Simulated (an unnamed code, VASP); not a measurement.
One calculation of AlAs, two programs

File INCAR:

```
PREC = Accurate
ENCUT = 500
EDIFF = 1E-6
ISMEAR = 0
SIGMA = 0.05
LREAL = F
LASPH = T
NELM = 120
ALGO = Normal
ISIF = 2
LWAVE = F
LCHARG = F
GGA = CA
NBANDS = 11
GGA_COMPAT = F
```

KPOINTS

```
Automatic mesh
0
Gamma
  8 8 8
```

Contents of POSCAR:

```
AlAs
1.0
    0.0000000000      2.8614378033      2.8614378033
    2.8614378033      0.0000000000      2.8614378033
    2.8614378033      2.8614378033      0.0000000000
Al As
1 1
Direct
    0.0000000000      0.0000000000      0.0000000000
    0.7500000000      0.7500000000      0.7500000000
```

Input for the unnamed code:

```yaml
crystal:
  lattice:
    - [0.0, 2.8614378033, 2.8614378033]
    - [2.8614378033, 0.0, 2.8614378033]
    - [2.8614378033, 2.8614378033, 0.0]
  atoms:
    - { symbol: Al, position: [0.0, 0.0, 0.0] }
    - { symbol: As, position: [0.75, 0.75, 0.75] }
basis:
  ecutwfc: 420
kpoints:
  mp_grid: { grid: [8, 8, 8] }
hamiltonian:
  xc: lda
  pseudopotentials: { kind: paw, paw: { folder: soft_1 } }
scf:
  occupations: { method: gaussian, width: 0.05 }
output:
  forces: true
  stress: true
  eigenvalues: true
```

Change from the starting cell: mode 4 frozen in at +0.000 Å, equal normal strain along x, y and z +0.0167.

Alike in both runs: task single point; functional LDA; k mesh 8 × 8 × 8; occupations gaussian, width 0.05 eV; no spin polarisation.

|  | VASP | unnamed code |
| --- | --- | --- |
| version | VASP 6.6.1 | unnamed code |
| potentials or method | VASP PAW LDA potentials, release 64 (Al, As), cutoff 500 eV | scalar-relativistic, plane waves, PAW |
| valence electrons in the cell | 8 | 18 |

The unnamed code gave:

```
gap on the k mesh at the Fermi level (eV) : 1.40
least direct gap on the mesh (eV)         : 1.60
pressure (GPa)                            : -3.4
```

**Question.** Which values does VASP return?

**Answer.** gap on the k mesh at the Fermi level (eV): 1.39; least direct gap on the mesh (eV): 1.63; pressure (GPa): -3.1.

LDA's correlation is that of Perdew and Zunger in VASP and of Perdew and Wang (1992) in the unnamed code. VASP's potentials hold 8 valence electrons a cell and the unnamed code's 18, so a difference there can come from the potentials and not from the codes.

Cost of the runs:

- unnamed code: 3.9 s of wall time on 1 thread of an Arm Neoverse N1, started by `dft run input.yaml --threads 1 --pin off --max-ram 2048MiB --backend cpu --events-out ev --progress --plain --runs-dir out`.

Each run was timed once on a host shared with other jobs, which can slow it. A time includes anything else that the run computed. The unnamed code was a development build. These times show the scale of the cost.
